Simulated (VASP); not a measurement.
# BaTiO3 (Amm2) in VASP: further runs

The runs below take BaTiO3 through single point, with r2SCAN+U, PBEsol.

All numbers are computed with VASP 6.6.1; they aren't measurements. Logs are shortened: lines on timing, memory, paths and dates and some standing lists are left out, and cuts for length are marked.

## 1. The cell of the first run

It takes space group Amm2 (No. 38, orthorhombic). The conventional cell has a = 3.986 Å, b = 5.674 Å, c = 5.690 Å, α = 90.00°, β = 90.00°, γ = 90.00°. Ba (site symmetry mm2) has 12 O at 2.77 to 2.92 Å and 8 Ti at 3.42 to 3.53 Å within 3.7 Å. Ti (site symmetry mm2) has 6 O at 1.93 to 2.09 Å within 2.6 Å. Within 2.6 Å of O (site symmetry m) lie 2 Ti at 1.93 to 2.09 Å. Within 2.6 Å of O (site symmetry mm2) lie 2 Ti at 2.00 Å.

## 2. Single point, r2SCAN+U

File POSCAR:

```
BaTiO3
1.0
    3.9855000000      0.0000000000      0.0000000000
    0.0000000000      2.8369000000      2.8451500000
    0.0000000000     -2.8369000000      2.8451500000
Ba Ti O
1 1 3
Direct
    0.0000000000      0.0000000000      0.0000000000
    0.5000000000      0.5124000000      0.5124000000
    0.5000000000      0.9918400000      0.5052400000
    0.5000000000      0.5052400000      0.9918400000
    0.0000000000      0.4874000000      0.4874000000
```

File INCAR.step1:

```
PREC     = Accurate       # precision mode
ENCUT    = 520            # plane-wave cutoff, eV
ISMEAR   = -1             # smearing method
SIGMA    = 0.05           # smearing width, eV
LREAL    = False          # projectors in reciprocal space
LASPH    = True           # aspherical terms in the spheres
NELM     = 150            # most SCF steps
LMAXMIX  = 4              # l up to which the mixer works
LDAU     = True           # DFT+U
LDAUTYPE = 2            
LDAUL    = -1 2 -1        # shell
LDAUU    = 0 5 0          # U, eV
LDAUJ    = 0 0 0        
NBANDS   = 28             # bands
GGA      = PE             # functional
ALGO     = Normal         # electronic algorithm
EDIFF    = 1E-4           # SCF threshold, eV
LWAVE    = True           # write WAVECAR
LCHARG   = False          # write CHGCAR
```

File INCAR.step2:

```
PREC     = Accurate       # precision mode
ENCUT    = 520            # plane-wave cutoff, eV
EDIFF    = 1E-7           # SCF threshold, eV
ISMEAR   = -1             # smearing method
SIGMA    = 0.05           # smearing width, eV
LREAL    = False          # projectors in reciprocal space
LASPH    = True           # aspherical terms in the spheres
NELM     = 150            # most SCF steps
ALGO     = Normal         # electronic algorithm
ISIF     = 2              # what is computed and relaxed
LWAVE    = False          # write WAVECAR
LCHARG   = True           # write CHGCAR
LMAXMIX  = 4              # l up to which the mixer works
LDAU     = True           # DFT+U
LDAUTYPE = 2            
LDAUL    = -1 2 -1        # shell
LDAUU    = 0 5 0          # U, eV
LDAUJ    = 0 0 0        
LDAUPRINT= 1            
METAGGA  = R2SCAN         # meta-GGA
LMIXTAU  = True         
LELF     = True           # ELF
LVHAR    = True         
NBANDS   = 28             # bands
ISTART   = 1
```

File KPOINTS:

```
Automatic mesh
0
Gamma
  7 7 7
```

Potentials or basis: VASP PAW PBE potentials, release 64 (Ba_sv, Ti_sv, O).

Launch:

```console
cat potpaw_PBE.64/Ba_sv/POTCAR potpaw_PBE.64/Ti_sv/POTCAR potpaw_PBE.64/O/POTCAR > POTCAR
cp INCAR.step1 INCAR
mpirun -np 1 vasp_std > vasp.out
cp INCAR.step2 INCAR
mpirun -np 1 vasp_std > vasp.out
```

OUTCAR:

```text
PREC = Accurate
   ENCUT = 520
   EDIFF = 1E-7
   ISMEAR = -1
   LREAL = False
   LASPH = True
   NELM = 150
   ISIF = 2
   METAGGA = R2SCAN
   ISTART = 1

 ion  position               nearest neighbor table
   1  0.000  0.000  0.000-   5 2.77   4 2.81   3 2.81   3 2.81   4 2.81   5 2.84   5 2.84   4 2.84
                             3 2.84   3 2.84   4 2.84   5 2.92   2 3.42   2 3.42   2 3.47   2 3.47
   2  0.500  0.512  0.512-   3 1.93   4 1.93   5 2.00   5 2.00   3 2.09   4 2.09   1 3.42   1 3.42
                             1 3.47   1 3.47   1 3.47   1 3.47   1 3.53   1 3.53
   3  0.500  0.992  0.505-   2 1.93   2 2.09   1 2.81   1 2.81   1 2.84   1 2.84
   4  0.500  0.505  0.992-   2 1.93   2 2.09   1 2.81   1 2.81   1 2.84   1 2.84
   5  0.000  0.487  0.487-   2 2.00   2 2.00   1 2.77   1 2.84   1 2.84   1 2.92

  LATTYP: Found a base centered orthorhombic cell.
 ALAT       =     5.6738000000
 B/A-ratio  =     1.0029081039
 C/A-ratio  =     0.7024392823

  Lattice vectors:

 A1 = (   0.0000000000,   2.8369000000,  -2.8451500000)
 A2 = (   0.0000000000,   2.8369000000,   2.8451500000)
 A3 = (   3.9855000000,   0.0000000000,   0.0000000000)

Analysis of symmetry for initial positions (statically):
=====================================================================
 Subroutine PRICEL returns:
 Original cell was already a primitive cell.

 Routine SETGRP: Setting up the symmetry group for a
 base centered orthorhombic supercell.

 Subroutine GETGRP returns: Found  4 space group operations
 (whereof  4 operations were pure point group operations)
 out of a pool of  8 trial point group operations.

The static configuration has the point symmetry C_2v.

Analysis of symmetry for dynamics (positions and initial velocities):
=====================================================================
 Subroutine PRICEL returns:
 Original cell was already a primitive cell.

 Routine SETGRP: Setting up the symmetry group for a
 base centered orthorhombic supercell.

 Subroutine GETGRP returns: Found  4 space group operations
 (whereof  4 operations were pure point group operations)
 out of a pool of  8 trial point group operations.

The dynamic configuration has the point symmetry C_2v.

 Subroutine INISYM returns: Found  4 space group operations
 (whereof  4 operations are pure point group operations),
 and found     1 'primitive' translations

----------------------------------------------------------------------------------------

                                     Primitive cell

  volume of cell :      64.3372

  direct lattice vectors                    reciprocal lattice vectors
     3.985500000  0.000000000  0.000000000     0.250909547  0.000000000  0.000000000
     0.000000000  2.836900000  2.845150000     0.000000000  0.176248722  0.175737659
     0.000000000 -2.836900000  2.845150000     0.000000000 -0.176248722  0.175737659

  length of vectors
     3.985500000  4.017820321  4.017820321     0.250909547  0.248892219  0.248892219

  position of ions in fractional coordinates (direct lattice)
     0.000000000  0.000000000  0.000000000
     0.500000000  0.512400000  0.512400000
     0.500000000  0.991840000  0.505240000
     0.500000000  0.505240000  0.991840000
     0.000000000  0.487400000  0.487400000

  ion indices of the primitive-cell ions
   primitive index   ion index
                 1           1
                 2           2
                 3           3
                 4           4
                 5           5

----------------------------------------------------------------------------------------

 KPOINTS: Automatic mesh

Automatic generation of k-mesh.
 Grid dimensions read from file:
 generate k-points for:    7    7    7

 Generating k-lattice:

  Cartesian coordinates                     Fractional coordinates (reciprocal lattice)
     0.035844221  0.000000000  0.000000000     0.142857143  0.000000000  0.000000000
[... 55 lines left out ...]
   LSORBIT =      F    spin-orbit coupling
   LASPH  =      T    aspherical Exc in radial PAW
   ENCUT  =  520.0 eV  38.22 Ry    6.18 a.u.   7.41  7.47  7.47*2*pi/ulx,y,z
   NELM   =    150;   NELMIN=  2; NELMDL=  0     # of ELM steps
   EDIFF  = 0.1E-06   stopping-criterion for ELM
   LREAL  =      F    real-space projection
   EDIFFG = 0.1E-05   stopping-criterion for IOM
   NSW    =      0    number of steps for IOM
   IBRION =     -1    ionic relax: 0-MD 1-quasi-New 2-CG
   NFREE  =      0    steps in history (QN), initial steepest desc. (CG)
   ISIF   =      2    stress and relaxation
   ISYM   =      2    0-nonsym 1-usesym 2-fastsym
   POTIM  = 0.5000    time-step for ionic-motion
   TEBEG  =    0.0;   TEEND  =   0.0 temperature during run
   PSTRESS=    0.0 pullay stress
   NELECT =      40.0000    total number of electrons
   NUPDOWN=      -1.0000    fix difference up-down
   EMIN   =  10.00;   EMAX   =-10.00  energy-range for DOS
   EFERMI =   0.00;   METHOD = LEGACY
   ISMEAR =    -1;   SIGMA  =   0.05  broadening in eV -4-tet -1-fermi 0-gaus
   EFERMI_NEDOS =   21; number of points for ismear=-14 and -15
   IALGO  =     38    algorithm
   IMIX   =      4    mixing-type and parameters
     AMIX     =   0.40;   BMIX     =  1.00
     AMIX_MAG =   1.60;   BMIX_MAG =  1.00
  volume/ion in A,a.u.               =      12.87        86.83
  Fermi-wavevector in a.u.,A,eV,Ry     =   1.397250  2.640420 26.562762  1.952308
  Thomas-Fermi vector in A             =   2.520525
   LORBIT       =      0    0 simple, 1 ext, 2 COOP (PROOUT), +10 PAW based schemes
 LDA+U is selected, type is set to LDAUTYPE =  2
   angular momentum for each species LDAUL =    -1    2   -1
   U (eV)           for each species LDAUU =   0.0  5.0  0.0
   J (eV)           for each species LDAUJ =   0.0  0.0  0.0
   METAGGA = R2SCAN    functional components
   LHFCALC =     F    Hartree Fock is set to
   AEXX    =    0.0000 exact exchange contribution
   IVDW    =     0    specifies the selected vdW correction
   LEPSILON=     F    determine dielectric tensor
   LRPA    =     F    only Hartree local field effects (RPA)
 non-spin polarized calculation
  energy-cutoff  :      520.00
  volume of cell :       64.34
 maximum number of plane-waves:      1757
 NGX is ok and might be reduce to    30

atom =   2  type =  2  l = 2

 onsite density matrix

spin component  1

  0.0924  0.0000  0.0000  0.0000  0.0000
  0.0000  0.2347  0.0000  0.0000  0.0000
  0.0000  0.0000  0.1261  0.0000 -0.0593
  0.0000  0.0000  0.0000  0.0937  0.0000
  0.0000  0.0000 -0.0593  0.0000  0.1989

spin component  2

  0.0924  0.0000  0.0000  0.0000  0.0000
  0.0000  0.2347  0.0000  0.0000  0.0000
  0.0000  0.0000  0.1261  0.0000 -0.0593
  0.0000  0.0000  0.0000  0.0937  0.0000
  0.0000  0.0000 -0.0593  0.0000  0.1989

 occupancies and eigenvectors

  o =  0.0924  v =  1.0000  0.0000  0.0000  0.0000  0.0000  0.0000  0.0000  0.0000  0.0000  0.0000      0.0000  0.0000  0.0000  0.0000  0.0000  0.0000  0.0000  0.0000  0.0000  0.0000
  o =  0.0924  v =  0.0000  0.0000  0.0000  0.0000  0.0000  1.0000  0.0000  0.0000  0.0000  0.0000      0.0000  0.0000  0.0000  0.0000  0.0000  0.0000  0.0000  0.0000  0.0000  0.0000
  o =  0.0929  v =  0.0000  0.0000 -0.8726  0.0000 -0.4884  0.0000  0.0000  0.0000  0.0000  0.0000      0.0000  0.0000  0.0000  0.0000  0.0000  0.0000  0.0000  0.0000  0.0000  0.0000
  o =  0.0929  v =  0.0000  0.0000  0.0000  0.0000  0.0000  0.0000  0.0000 -0.8726  0.0000 -0.4884      0.0000  0.0000  0.0000  0.0000  0.0000  0.0000  0.0000  0.0000  0.0000  0.0000
  o =  0.0937  v =  0.0000  0.0000  0.0000  1.0000  0.0000  0.0000  0.0000  0.0000  0.0000  0.0000      0.0000  0.0000  0.0000  0.0000  0.0000  0.0000  0.0000  0.0000  0.0000  0.0000
  o =  0.0937  v =  0.0000  0.0000  0.0000  0.0000  0.0000  0.0000  0.0000  0.0000  1.0000  0.0000      0.0000  0.0000  0.0000  0.0000  0.0000  0.0000  0.0000  0.0000  0.0000  0.0000
  o =  0.2321  v =  0.0000  0.0000  0.0000  0.0000  0.0000  0.0000  0.0000 -0.4884  0.0000  0.8726      0.0000  0.0000  0.0000  0.0000  0.0000  0.0000  0.0000  0.0000  0.0000  0.0000
  o =  0.2321  v =  0.0000  0.0000 -0.4884  0.0000  0.8726  0.0000  0.0000  0.0000  0.0000  0.0000      0.0000  0.0000  0.0000  0.0000  0.0000  0.0000  0.0000  0.0000  0.0000  0.0000
  o =  0.2347  v =  0.0000  0.0000  0.0000  0.0000  0.0000  0.0000  1.0000  0.0000  0.0000  0.0000      0.0000  0.0000  0.0000  0.0000  0.0000  0.0000  0.0000  0.0000  0.0000  0.0000
  o =  0.2347  v =  0.0000  1.0000  0.0000  0.0000  0.0000  0.0000  0.0000  0.0000  0.0000  0.0000      0.0000  0.0000  0.0000  0.0000  0.0000  0.0000  0.0000  0.0000  0.0000  0.0000

 number of electron      39.9999994 magnetization

 Free energy of the ion-electron system (eV)
  ---------------------------------------------------
  ext. energy  EPLUGINS =         0.00000000
  ---------------------------------------------------
  free energy    TOTEN  =       -71.00981463 eV

  energy without entropy =      -71.00981463  energy(sigma->0) =      -71.00981463

 E-fermi :   4.7290     XC(G=0): -11.9024

 val. band max:        3.5982310863   @ k =   0.4286   0.4286   0.4286
 cond. band min:       6.5768916265   @ k =   0.0000   0.0000   0.0000
 fundamental gap:      2.9786605402
 Fermi energy:         4.7289552528

 k-point     1 :       0.0000    0.0000    0.0000
  band No.  band energies     occupation
      1     -56.4687      2.00000
      2     -31.5757      2.00000
      3     -31.5757      2.00000
      4     -31.5606      2.00000
      5     -21.8244      2.00000
      6     -14.2489      2.00000
[... 733 lines left out ...]
     27      12.6481      0.00000
     28      12.7815      0.00000

 [... further k-points ...]

------------------------ aborting loop because EDIFF is reached ----------------------------------------

  FORCE on cell =-STRESS in cart. coord.  units (eV):
  Direction    XX          YY          ZZ          XY          YZ          ZX
  --------------------------------------------------------------------------------------
  -------------------------------------------------------------------------------------
  Total        2.1450966      2.2272859      1.9311755      0.0000000      0.0000000      0.0000000
  in kB       53.4189596     55.4657063     48.0917214      0.0000000      0.0000000      0.0000000
  external PRESSURE =      52.3254624 kB  Pullay stress =       0.0000000 kB

 VOLUME and BASIS-vectors are now :
 -----------------------------------------------------------------------------
  energy-cutoff  :      520.00
  volume of cell :       64.34
      direct lattice vectors                 reciprocal lattice vectors
     3.985500000  0.000000000  0.000000000     0.250909547  0.000000000  0.000000000
     0.000000000  2.836900000  2.845150000     0.000000000  0.176248722  0.175737659
     0.000000000 -2.836900000  2.845150000     0.000000000 -0.176248722  0.175737659

 POSITION                                       TOTAL-FORCE (eV/Angst)
 -----------------------------------------------------------------------------------
      0.00000      0.00000      0.00000         0.000000      0.000000      0.180075
      1.99275      0.00000      2.91571         0.000000      0.000000     -0.675706
      1.99275      1.38044      4.25942         0.000000      0.362620      0.103768
      1.99275     -1.38044      4.25942         0.000000     -0.362620      0.103768
      0.00000      0.00000      2.77345         0.000000      0.000000      0.288095
 -----------------------------------------------------------------------------------
    total drift:                                0.000000      0.000001      0.005011

  FREE ENERGIE OF THE ION-ELECTRON SYSTEM (eV)
  ---------------------------------------------------
  free  energy   TOTEN  =       -71.0098146316 eV

  energy  without entropy=      -71.0098146316  energy(sigma->0) =      -71.00981463
```

It took 3.5 min on 1 thread of AMD EPYC 9R45 (Zen 5), shared host; peak memory 0.22 GiB.

Results:

* Free energy: -71.0098 eV
* Pressure: 5.2 GPa
* Largest force: 0.676 eV/Å
* Band gap on the k mesh: 2.98 eV (least direct gap 3.17 eV)

Forces on the atoms (eV/Å):
```
Ba   0.000  0.000  0.180
Ti   0.000  0.000 -0.676
O    0.000  0.363  0.104
O    0.000 -0.363  0.104
O    0.000  0.000  0.288
```

Eigenvalues of the final occupation matrices:
```csv
site,spin,trace,eigenvalues
site 2 d,1,0.75,0.09 0.09 0.09 0.23 0.23
site 2 d,2,0.75,0.09 0.09 0.09 0.23 0.23
```

Caveat: the cell stands under pressure; the PAW data sets were made with another functional, which shifts forces and pressure a little; spin-orbit coupling is left out, which moves the levels of the heavy elements. A k mesh can miss the band edges.

(Part 1 of 2 ends here.)
